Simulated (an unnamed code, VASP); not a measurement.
# One calculation of HfO2, two programs

```xyz
6
Lattice="3.5767 0.0000 0.0000 0.0000 3.5767 0.0000 0.0000 0.0000 5.4103" Properties=species:S:1:pos:R:3 pbc="T T T"
Hf    1.7883    1.7883    2.7052
Hf    0.0000    0.0000    0.0000
O     0.0000    1.7883    3.7035
O     1.7883    0.0000    4.4120
O     1.7883    0.0000    1.7068
O     0.0000    1.7883    0.9984
```

Change from the starting cell: uniaxial_z strain +4.0%.

Alike in both runs: task single point; functional r2SCAN; k mesh 8 × 8 × 6; no spin polarisation.

|  | VASP | unnamed code |
| --- | --- | --- |
| version | VASP 6.6.1 | unnamed code |
| potentials or method | VASP PAW PBE potentials, release 64 (Hf_pv, O) | plane waves, PAW |
| plane-wave cutoff (eV) | 520 | 500 |
| occupations | gaussian, width 0.01 eV | fixed |
| valence electrons in the cell | 44 | 76 |

The unnamed code gave:

| Quantity | Value |
| --- | --- |
| gap on the k mesh at the Fermi level (eV) | 5.32 |
| pressure (GPa) | -4.9 |
| traceless stress, the component that is largest in VASP (GPa) | -5.08 |
| rms of the force components (eV/Å) | 0.001 |

Q: What did VASP give for the same quantities?

A: gap on the k mesh at the Fermi level (eV): 5.29; pressure (GPa): -8.1; traceless stress, the component that is largest in VASP (GPa): -4.95; rms of the force components (eV/Å): 0.041.

VASP's potentials were made for PBE, not for r2SCAN. Atom by atom the forces differ by 0.039 eV/Å (rms over components). VASP's potentials hold 44 valence electrons a cell and the unnamed code's 76, so a difference there can come from the potentials and not from the codes.

Spin-orbit coupling is off throughout.

Time and hardware:

- unnamed code: 9.4 s of wall time on 2 threads of an AMD EPYC 7R13 (Zen 3), started by `dft run input.yaml --threads 2 --pin off --max-ram 29491MiB --backend cpu --events-out ev --progress --plain --runs-dir out`.

Each time is that of a single run on a shared host, so it is rough. A run may also have computed things that aren't shown. The unnamed code was a development build. These times show the scale of the cost.
